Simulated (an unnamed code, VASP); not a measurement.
InP in VASP and in the unnamed code

```xyz
2
Lattice="0.0000 2.9134 2.9134 2.9134 0.0000 2.9134 2.9134 2.9134 0.0000" Properties=species:S:1:pos:R:3 pbc="T T T"
In    0.0000    0.0000    0.0000
P     4.3702    4.3702    4.3702
```

Alike in both runs: functional LDA; k mesh 10 × 10 × 10; occupations gaussian, width 0.02 eV; no spin polarisation.

The unnamed code relaxed the structure, and its values are those at the end. VASP's run is a single point on that final structure, the one shown.

```csv
,VASP,unnamed code
version,VASP 6.6.1,unnamed code
potentials or method,"VASP PAW LDA potentials, release 64 (In_d, P), cutoff 500 eV","scalar-relativistic, plane waves, PAW"
valence electrons in the cell,18,18
```

```csv
,VASP,unnamed code,unnamed code less VASP
gap on the k mesh at the Fermi level (eV),0.61,0.58,-0.031
least direct gap on the mesh (eV),0.61,0.58,-0.031
pressure (GPa),0.0,0.0,-0.02
```

LDA's correlation is that of Perdew and Zunger in VASP and of Perdew and Wang (1992) in the unnamed code.

Time and hardware:

|  | VASP | unnamed code |
| --- | --- | --- |
| wall time | not given | 14 s |
| run on | 1 core | 2 threads |
| processor | Intel Xeon 6975P-C | Intel Xeon Platinum 8259CL (Skylake/Cascade Lake) |
| launch command | `mpirun -np 1 vasp_std > vasp.out` | `dft run input.yaml --threads 2 --pin off --max-ram 6144MiB --backend cpu --events-out ev --progress --plain --runs-dir out` |

Each time is that of a single run on a shared host, so it is rough. The unnamed code's time covers its whole relaxation, of 5 steps. The unnamed code was a development build. These times show the scale of the cost.
